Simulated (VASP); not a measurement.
Set up this calculation in VASP 6.6.1, as the native input.

| Item | Value |
| --- | --- |
| Task | single point |
| Functional | PBEsol |
| Potentials or basis | VASP PAW PBE potentials, release 64 (Sm) |
| Cutoff | 520 eV |
| k mesh | 7 × 7 × 4 |
| Occupations | fermi-dirac, width 0.05 eV |
| Spin | collinear spin, ferrimagnetic start |
| Starting moments | [-0.41, 1.09] μB |
| Dipole correction | no |
| Further INCAR settings | ALGO = Normal; EDIFF = 1e-06; NBANDS = 27 |

The structure of Sm lies in POSCAR:

```
Sm
1.0
    3.6440000000      0.0000000000      0.0000000000
   -1.8220000000      3.1557965714      0.0000000000
    0.0000000000      0.0000000000      5.8760000000
Sm
2
Direct
    0.6666666667      0.3333333333      0.7500000000
    0.3333333333      0.6666666667      0.2500000000
```

This isn't the form of Sm at room conditions, which is rhombohedral.

One way to write it, as run:

INCAR

```
SYSTEM = Sm
PREC = Accurate ; ENCUT = 520
EDIFF = 1E-6 ; ISMEAR = -1
SIGMA = 0.05 ; LREAL = .False.
LASPH = .True. ; NELM = 150
ALGO = Normal ; ISIF = 2
LWAVE = .False. ; LCHARG = .False.
ISPIN = 2 ; MAGMOM = -0.41 1.09
LORBIT = 11 ; LMAXMIX = 6
GGA = PS ; NBANDS = 27
```

KPOINTS

```
regular mesh
0
Gamma
  7 7 4
  0 0 0
```

Potentials or basis: VASP PAW PBE potentials, release 64 (Sm).

Command:

```bash
$ cat potpaw_PBE.64/Sm/POTCAR > POTCAR
$ mpirun -np 1 vasp_std > vasp.out
```

Results of the run:

| Item | Value |
| --- | --- |
| Pressure | 0.6 GPa |
| Net moment | 13.25 μB per cell |
| Site moments | Sm +5.74 μB |
| Valence electrons inside the program's atomic spheres | Sm 13.63, 13.64 |

Caveat: the magnetic or orbital state may not be the lowest; the PAW data sets were made with another functional, which shifts forces and pressure a little.

It took 9.7 min on 1 thread of AMD EPYC 9R45 (Zen 5) (shared host), peak memory 0.24 GiB.
